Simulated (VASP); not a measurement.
# Cr (Fm-3m) in VASP: a series of runs

Runs on Cr. Level: PBE. Tasks: single point.

Program: VASP 6.6.1. These are calculated values, not measurements. Logs are shortened: lines on timing, memory, paths and dates and some standing lists are left out, and cuts for length are marked.

## 1. The cell of the first run

The structure is cubic, space group Fm-3m (No. 225). Conventional cell: a = 3.695 Å, b = 3.695 Å, c = 3.695 Å, α = 90.00°, β = 90.00°, γ = 90.00°. Cr (site symmetry m-3m) has 12 Cr at 2.61 Å within 3.4 Å.

This isn't the form of Cr at room conditions, which is bcc.

## 2. Single point, PBE

INCAR

```
PREC = Accurate
ENCUT = 500
EDIFF = 1E-6
ISMEAR = -1
SIGMA = 0.06122561905347299
LREAL = F
LASPH = T
NELM = 120
ALGO = Normal
ISIF = 2
LWAVE = F
LCHARG = F
GGA = PE
NBANDS = 12
GGA_COMPAT = F
```

KPOINTS

```
Automatic mesh
0
Gamma
  26 26 26
```

POSCAR

```
Cr
1.0
    0.0000000000      1.8472739886      1.8472739886
    1.8472739886      0.0000000000      1.8472739886
    1.8472739886      1.8472739886      0.0000000000
Cr
1
Direct
    0.0000000000      0.0000000000      0.0000000000
```

Potentials or basis: VASP PAW PBE potentials, release 64 (Cr_pv).

The run is started by

```sh
$ cat potpaw_PBE.64/Cr_pv/POTCAR > POTCAR
$ mpirun -np 1 vasp_std > vasp.out
```

OUTCAR:

```text
PREC = Accurate
   ENCUT = 500
   EDIFF = 1E-6
   ISMEAR = -1
   LREAL = F
   LASPH = T
   NELM = 120
   ISIF = 2
   GGA = PE

 ion  position               nearest neighbor table
   1  0.000  0.000  0.000-

  LATTYP: Found a face centered cubic cell.
 ALAT       =     3.6945479772

  Lattice vectors:

 A1 = (   0.0000000000,   1.8472739886,   1.8472739886)
 A2 = (   1.8472739886,   0.0000000000,   1.8472739886)
 A3 = (   1.8472739886,   1.8472739886,   0.0000000000)

Analysis of symmetry for initial positions (statically):
=====================================================================
 Subroutine PRICEL returns:
 Original cell was already a primitive cell.

 Routine SETGRP: Setting up the symmetry group for a
 face centered cubic supercell.

 Subroutine GETGRP returns: Found 48 space group operations
 (whereof 48 operations were pure point group operations)
 out of a pool of 48 trial point group operations.

The static configuration has the point symmetry O_h .

Analysis of symmetry for dynamics (positions and initial velocities):
=====================================================================
 Subroutine PRICEL returns:
 Original cell was already a primitive cell.

 Routine SETGRP: Setting up the symmetry group for a
 face centered cubic supercell.

 Subroutine GETGRP returns: Found 48 space group operations
 (whereof 48 operations were pure point group operations)
 out of a pool of 48 trial point group operations.

The dynamic configuration has the point symmetry O_h .

 Subroutine INISYM returns: Found 48 space group operations
 (whereof 48 operations are pure point group operations),
 and found     1 'primitive' translations

----------------------------------------------------------------------------------------

                                     Primitive cell

  volume of cell :      12.6074

  direct lattice vectors                    reciprocal lattice vectors
     0.000000000  1.847273989  1.847273989    -0.270669107  0.270669107  0.270669107
     1.847273989  0.000000000  1.847273989     0.270669107 -0.270669107  0.270669107
     1.847273989  1.847273989  0.000000000     0.270669107  0.270669107 -0.270669107

  length of vectors
     2.612439928  2.612439928  2.612439928     0.468812645  0.468812645  0.468812645

  position of ions in fractional coordinates (direct lattice)
     0.000000000  0.000000000  0.000000000

  ion indices of the primitive-cell ions
   primitive index   ion index
                 1           1

----------------------------------------------------------------------------------------

 KPOINTS: Automatic mesh

Automatic generation of k-mesh.
 Grid dimensions read from file:
 generate k-points for:   26   26   26

 Generating k-lattice:

  Cartesian coordinates                     Fractional coordinates (reciprocal lattice)
    -0.010410350  0.010410350  0.010410350     0.038461538  0.000000000  0.000000000
     0.010410350 -0.010410350  0.010410350     0.000000000  0.038461538  0.000000000
     0.010410350  0.010410350 -0.010410350     0.000000000  0.000000000  0.038461538

  Length of vectors
     0.018031256  0.018031256  0.018031256

  Shift w.r.t. Gamma in fractional coordinates (k-lattice)
     0.000000000  0.000000000  0.000000000

 Subroutine IBZKPT returns following result:
 ===========================================

 Found    511 irreducible k-points:

 Following reciprocal coordinates:
            Coordinates               Weight
  0.000000  0.000000  0.000000      1.000000
  0.038462  0.000000  0.000000      8.000000
  0.076923  0.000000  0.000000      8.000000
  0.115385  0.000000  0.000000      8.000000
  0.153846  0.000000  0.000000      8.000000
  0.192308  0.000000  0.000000      8.000000
[... 16 lines left out ...]
  0.346154  0.038462  0.000000     24.000000
  0.384615  0.038462  0.000000     24.000000
 [... further k-points ...]
   k-points           NKPTS =    511   k-points in BZ     NKDIM =    511   number of bands    NBANDS=     12
   number of dos      NEDOS =    301   number of ions     NIONS =      1
   total plane-waves  NPLWV =   8000
   dimension x,y,z NGX =    20 NGY =   20 NGZ =   20
   dimension x,y,z NGXF=    40 NGYF=   40 NGZF=   40
   ions per type =               1
   NGX,Y,Z   is equivalent  to a cutoff of  12.73, 12.73, 12.73 a.u.
   NGXF,Y,Z  is equivalent  to a cutoff of  25.45, 25.45, 25.45 a.u.
 SYSTEM =  unknown system
   PREC   = accura    normal or accurate (medium, high low for compatibility)
   ISTART =      0    job   : 0-new  1-cont  2-samecut
   ICHARG =      2    charge: 1-file 2-atom 10-const
   ISPIN  =      1    spin polarized calculation?
   LNONCOLLINEAR =      F non collinear calculations
   LSORBIT =      F    spin-orbit coupling
   LASPH  =      T    aspherical Exc in radial PAW
   ENCUT  =  500.0 eV  36.75 Ry    6.06 a.u.   4.76  4.76  4.76*2*pi/ulx,y,z
   NELM   =    120;   NELMIN=  2; NELMDL= -5     # of ELM steps
   EDIFF  = 0.1E-05   stopping-criterion for ELM
   LREAL  =      F    real-space projection
   EDIFFG = 0.1E-04   stopping-criterion for IOM
   NSW    =      0    number of steps for IOM
   IBRION =     -1    ionic relax: 0-MD 1-quasi-New 2-CG
   NFREE  =      0    steps in history (QN), initial steepest desc. (CG)
   ISIF   =      2    stress and relaxation
   ISYM   =      2    0-nonsym 1-usesym 2-fastsym
   POTIM  = 0.5000    time-step for ionic-motion
   TEBEG  =    0.0;   TEEND  =   0.0 temperature during run
   PSTRESS=    0.0 pullay stress
   NELECT =      12.0000    total number of electrons
   NUPDOWN=      -1.0000    fix difference up-down
   EMIN   =  10.00;   EMAX   =-10.00  energy-range for DOS
   EFERMI =   0.00;   METHOD = LEGACY
   ISMEAR =    -1;   SIGMA  =   0.06  broadening in eV -4-tet -1-fermi 0-gaus
   EFERMI_NEDOS =   21; number of points for ismear=-14 and -15
   IALGO  =     38    algorithm
   IMIX   =      4    mixing-type and parameters
     AMIX     =   0.40;   BMIX     =  1.00
     AMIX_MAG =   1.60;   BMIX_MAG =  1.00
  volume/ion in A,a.u.               =      12.61        85.08
  Fermi-wavevector in a.u.,A,eV,Ry     =   1.610376  3.043169 35.284133  2.593311
  Thomas-Fermi vector in A             =   2.705936
   LORBIT       =      0    0 simple, 1 ext, 2 COOP (PROOUT), +10 PAW based schemes
   GGA     = PE    functional components
   LHFCALC =     F    Hartree Fock is set to
   AEXX    =    0.0000 exact exchange contribution
   IVDW    =     0    specifies the selected vdW correction
   LEPSILON=     F    determine dielectric tensor
   LRPA    =     F    only Hartree local field effects (RPA)
 non-spin polarized calculation
  energy-cutoff  :      500.00
  volume of cell :       12.61
 maximum number of plane-waves:       332
   NGX =  9   NGY =  9   NGZ =  9

 number of electron      11.9999989 magnetization

 Free energy of the ion-electron system (eV)
  ---------------------------------------------------
  ext. energy  EPLUGINS =         0.00000000
  ---------------------------------------------------
  free energy    TOTEN  =        -9.10307751 eV

  energy without entropy =       -9.07828131  energy(sigma->0) =       -9.09067941

 E-fermi :   9.5425     XC(G=0): -13.1601

 val. band max:        9.5404453458   @ k =  -0.4231   0.3846   0.0769
 cond. band min:       9.5479502049   @ k =  -0.1154   0.1154   0.0000
 fundamental gap:      0.0075048590
 Fermi energy:         9.5424728704

 k-point     1 :       0.0000    0.0000    0.0000
  band No.  band energies     occupation
      1     -32.9296      2.00000
      2     -32.9296      2.00000
      3     -32.9296      2.00000
      4       2.2471      2.00000
      5       9.1552      1.99642
      6       9.1552      1.99642
      7       9.1552      1.99642
      8      10.7671      0.00000
      9      10.7671      0.00000
     10      16.9993      0.00000
     11      28.9605      0.00000
     12      34.2040      0.00000

 k-point     2 :       0.0385    0.0000    0.0000
  band No.  band energies     occupation
      1     -32.9400      2.00000
      2     -32.9309      2.00000
      3     -32.9309      2.00000
      4       2.3043      2.00000
      5       9.1286      1.99768
      6       9.1741      1.99514
      7       9.1741      1.99514
      8      10.7565      0.00000
      9      10.7565      0.00000
     10      16.9993      0.00000
     11      28.9743      0.00000
     12      33.6089      0.00000

 k-point     3 :       0.0769    0.0000    0.0000
  band No.  band energies     occupation
      1     -32.9705      2.00000
      2     -32.9348      2.00000
      3     -32.9348      2.00000
      4       2.4741      2.00000
      5       9.0525      1.99933
      6       9.2271      1.98848
      7       9.2271      1.98848
      8      10.7288      0.00000
      9      10.7288      0.00000
     10      16.9993      0.00000
     11      28.9763      0.00000
     12      32.3849      0.00000
[... 286 lines left out ...]
 k-point    23 :       0.3462    0.0385    0.0000
  band No.  band energies     occupation
      1     -33.4513      2.00000
      2     -33.0059      2.00000
      3     -32.9974      2.00000
      4       5.3687      2.00000
      5       8.7114      2.00000
      6       9.2354      1.98681
      7       9.3099      1.95621
      8      11.2516      0.00000
      9      11.4260      0.00000
     10      16.9972      0.00000
     11      21.7813      0.00000
     12      28.7807      0.00000

 k-point    24 :       0.3846    0.0385    0.0000
  band No.  band energies     occupation
      1     -33.5159      2.00000
      2     -33.0135      2.00000
      3     -33.0074      2.00000
      4       5.6497      2.00000
      5       9.0188      1.99961
      6       9.1752      1.99505
      7       9.2297      1.98798
      8      11.5025      0.00000
      9      11.6077      0.00000
     10      16.9959      0.00000
     11      20.5373      0.00000
     12      28.4467      0.00000

 [... further k-points ...]
[... 5 lines left out ...]
  --------------------------------------------------------------------------------------
  -------------------------------------------------------------------------------------
  Total       -1.0098020     -1.0098020     -1.0098020      0.0000000      0.0000000      0.0000000
  in kB     -128.3284252   -128.3284252   -128.3284252      0.0000000      0.0000000      0.0000000
  external PRESSURE =    -128.3284252 kB  Pullay stress =       0.0000000 kB

 VOLUME and BASIS-vectors are now :
 -----------------------------------------------------------------------------
  energy-cutoff  :      500.00
  volume of cell :       12.61
      direct lattice vectors                 reciprocal lattice vectors
     0.000000000  1.847273989  1.847273989    -0.270669107  0.270669107  0.270669107
     1.847273989  0.000000000  1.847273989     0.270669107 -0.270669107  0.270669107
     1.847273989  1.847273989  0.000000000     0.270669107  0.270669107 -0.270669107

 POSITION                                       TOTAL-FORCE (eV/Angst)
 -----------------------------------------------------------------------------------
      0.00000      0.00000      0.00000         0.000000     -0.000000      0.000000
 -----------------------------------------------------------------------------------
    total drift:                                0.000000      0.000000      0.000000

  FREE ENERGIE OF THE ION-ELECTRON SYSTEM (eV)
  ---------------------------------------------------
  free  energy   TOTEN  =        -9.1030775149 eV

  energy  without entropy=       -9.0782813128  energy(sigma->0) =       -9.09067941
```

Run time: 27 s. Hardware: 1 thread of Intel Xeon 6975P-C (Granite Rapids), shared host; peak memory 0.18 GiB.

What came out:

| Item | Value |
| --- | --- |
| Free energy | -9.1031 eV |
| Pressure | -12.8 GPa |
| Band gap on the k mesh | zero (bands 6 and 7 overlap by 2.68 eV) |

Levels at points of the mesh, in eV from the Fermi level:
| k point | band 3 | band 4 | band 5 | band 6 | band 7 | band 8 | band 9 | band 10 |
| --- | --- | --- | --- | --- | --- | --- | --- | --- |
| (0.00, 0.00, 0.00) | -42.47 | -7.30 | -0.39 | -0.39 | -0.39 | 1.22 | 1.22 | 7.46 |
| (0.50, 0.00, 0.00) | -42.56 | -3.67 | -0.49 | -0.49 | 0.71 | 2.32 | 2.32 | 7.44 |
| (0.50, 0.50, 0.00) | -42.72 | -3.79 | -3.00 | 2.30 | 2.61 | 2.61 | 3.44 | 7.45 |

Caveat: the cell stands under tension; the run has no spin polarisation. Spin polarisation is off, so any magnetic state and its effect on volume and gap are missing.

## 3. Single point, PBE

INCAR

```
SYSTEM = Cr
PREC     = Accurate       ! precision mode
ENCUT    = 500            ! plane-wave cutoff, eV
EDIFF    = 1E-6           ! SCF threshold, eV
ISMEAR   = -1             ! smearing method
SIGMA    = 0.06122561905347299 ! smearing width, eV
LREAL    = .False.        ! projectors in reciprocal space
LASPH    = .True.         ! aspherical terms in the spheres
NELM     = 120            ! most SCF steps
ALGO     = Normal         ! electronic algorithm
ISIF     = 2              ! what is computed and relaxed
LWAVE    = .False.        ! write WAVECAR
LCHARG   = .False.        ! write CHGCAR
GGA      = PE             ! functional
NBANDS   = 12             ! bands
GGA_COMPAT= .False.
```

KPOINTS

```
Automatic mesh
0
Gamma
  26 26 26
  0 0 0
```

POSCAR is that of step 2.

Potentials or basis: VASP PAW PBE potentials, release 64 (Cr_pv).

The run is started by

```sh
$ cat potpaw_PBE.64/Cr_pv/POTCAR > POTCAR
$ mpirun -np 1 vasp_std > vasp.out
```

It took 27 s on 1 thread of Intel Xeon 6975P-C (Granite Rapids), shared host; peak memory 0.18 GiB.

It converged, with:

```yaml
Free_energy: -9.1031 eV
Pressure: -12.8 GPa
Band_gap_on_the_k_mesh: zero (bands 6 and 7 overlap by 2.68 eV)
```

Levels at points of the mesh, in eV from the Fermi level:
| k point | band 2 | band 3 | band 4 | band 5 | band 6 | band 7 | band 8 | band 9 | band 10 | band 11 |
| --- | --- | --- | --- | --- | --- | --- | --- | --- | --- | --- |
| (0.00, 0.00, 0.00) | -42.47 | -42.47 | -7.30 | -0.39 | -0.39 | -0.39 | 1.22 | 1.22 | 7.46 | 19.42 |
| (0.50, 0.00, 0.00) | -42.56 | -42.56 | -3.67 | -0.49 | -0.49 | 0.71 | 2.32 | 2.32 | 7.44 | 8.69 |
| (0.50, 0.50, 0.00) | -42.72 | -42.72 | -3.79 | -3.00 | 2.30 | 2.61 | 2.61 | 3.44 | 7.45 | 11.62 |

Caveat: the cell stands under tension; the run has no spin polarisation. Spin polarisation is off, so any magnetic state and its effect on volume and gap are missing.

## 4. Single point, PBE

INCAR

```
SYSTEM = Cr
ALGO = Normal ; EDIFF = 1E-6
ENCUT = 500 ; GGA = PE
GGA_COMPAT = .FALSE. ; ISIF = 2
ISMEAR = -1 ; LASPH = .TRUE.
LCHARG = .FALSE. ; LREAL = .FALSE.
LWAVE = .FALSE. ; NBANDS = 12
NELM = 120 ; PREC = Accurate
SIGMA = 0.06122561905347299
```

KPOINTS

```
k-points
0
G
  52 52 52
  0 0 0
```

POSCAR is that of step 3.

The run is started by

```sh
$ cat potpaw_PBE.64/Cr_pv/POTCAR > POTCAR
$ mpirun -np 1 vasp_std > vasp.out
```

It took 3 min on 1 thread of AMD EPYC 9R45 (Zen 5), shared host; peak memory 0.52 GiB.

Results (log left out):

* Free energy: -9.1031 eV
* Pressure: -12.8 GPa
* Band gap on the k mesh: zero (bands 6 and 7 overlap by 2.68 eV)

Levels at points of the mesh, in eV from the Fermi level:
```tsv
k point	band 3	band 4	band 5	band 6	band 7	band 8	band 9	band 10
(0.00, 0.00, 0.00)	-42.47	-7.30	-0.39	-0.39	-0.39	1.22	1.22	7.46
(0.50, 0.00, 0.00)	-42.56	-3.67	-0.49	-0.49	0.71	2.32	2.32	7.44
(0.50, 0.50, 0.00)	-42.72	-3.79	-3.00	2.30	2.61	2.61	3.44	7.45
```

Caveat: the cell stands under tension; the run has no spin polarisation. Spin polarisation is off, so any magnetic state and its effect on volume and gap are missing.
